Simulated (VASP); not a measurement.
Wanted: the native input for a VASP 6.6.1 run.

```
Task                   : single point
Functional             : LDA
Potentials or basis    : VASP PAW LDA potentials, release 64 (Cu, O)
Cutoff                 : 520 eV
k mesh                 : 9 × 9 × 5
Occupations            : fermi-dirac, width 0.05 eV
Spin                   : no spin polarisation
Dipole correction      : no
Further INCAR settings : ALGO = Normal; EDIFF = 1e-06; NBANDS = 25
```

The structure of CuO lies in POSCAR:

```
CuO
1.0
    2.9173934799      0.0000000000      0.0000000000
    0.0395869322      2.9171690810      0.0000000000
    0.0177256152      0.0174718334      5.2444567372
Cu O
2 2
Direct
    0.0000000000      0.5000000000      0.0000000000
    0.5000000000      0.0000000000      0.5000000000
    0.9984239700      0.0016717800      0.7498871000
    0.0015760300      0.9983282200      0.2501129000
```

These files were run (other wordings do the same):

INCAR

```
SYSTEM = CuO
PREC = Accurate ; ENCUT = 520
EDIFF = 1E-6 ; ISMEAR = -1
SIGMA = 0.05 ; LREAL = .False.
LASPH = .True. ; NELM = 80
ALGO = Normal ; ISIF = 2
LWAVE = .False. ; LCHARG = .False.
NBANDS = 25
```

KPOINTS

```
Automatic mesh
0
Gamma
  9 9 5
  0 0 0
```

Potentials or basis: VASP PAW LDA potentials, release 64 (Cu, O).

The run is started by

```bash
$ cat potpaw_LDA.64/Cu/POTCAR potpaw_LDA.64/O/POTCAR > POTCAR
$ mpirun -np 1 vasp_std > vasp.out
```

Results of the run:

```yaml
Pressure: -13.2 GPa
Largest_force: 0.016 eV/Å
Band_gap_on_the_k_mesh: zero (bands 17 and 18 overlap by 0.92 eV)
```

Caveat: the stress differs along the axes, from -18 to -11 GPa; semilocal functionals often make such compounds metallic where correlation or magnetic order opens a gap, which also shifts bond lengths.

Wall time 100 s on 1 thread of Intel(R) Xeon(R) Platinum 8559C (Emerald Rapids), with other jobs on the host, peak memory 0.28 GiB.
